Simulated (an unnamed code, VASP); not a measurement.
## Two plane-wave programs on Cs2SnI6

```xyz
9
Lattice="0.0000 5.8838 5.8838 5.8838 0.0000 5.8838 5.8838 5.8838 0.0000" Properties=species:S:1:pos:R:3 pbc="T T T"
Sn    0.0000    0.0000    0.0000
Cs    2.9419    2.9419    2.9419
Cs    8.8257    8.8257    8.8257
I     2.8830    5.8838    5.8838
I     5.8838    2.8830    5.8838
I     8.8845    5.8838    5.8838
I     5.8838    8.8845    5.8838
I     5.8838    5.8838    2.8830
I     5.8838    5.8838    8.8845
```

Alike in both runs: task single point; functional PBEsol; k mesh 3 × 3 × 3; occupations fermi-dirac, width 0.0318 eV; no spin polarisation.

```csv
,VASP,unnamed code
version,VASP 6.6.1,unnamed code
potentials or method,"VASP PAW PBE potentials, release 64 (Sn_d, Cs_sv, I)",PAW plane waves
plane-wave cutoff (eV),500,420
valence electrons in the cell,74,134
```

The unnamed code gave:

- pressure (GPa): -0.5
- rms of the force components (eV/Å): 0.012

Q: Which values does VASP return?

A: Pressure (GPa): -0.5; rms of the force components (eV/Å): 0.011.

VASP's potentials were made for PBE, not for PBEsol. Atom by atom the forces differ by 0.002 eV/Å (rms over components). VASP's potentials hold 74 valence electrons a cell and the unnamed code's 134, so a difference there can come from the potentials and not from the codes.

Neither program's run includes spin-orbit coupling.

How long it took:

- unnamed code: 2.9 s of wall time on 1 thread of an AMD EPYC 9R45 (Zen 5), started by `dft run input.yaml --threads 1 --pin off --max-ram 2560MiB --backend cpu --events-out ev --progress --plain --runs-dir out`.

Each time is that of a single run on a host shared with other jobs, which can slow it. A time includes anything else that the run computed. The unnamed code was a development build.
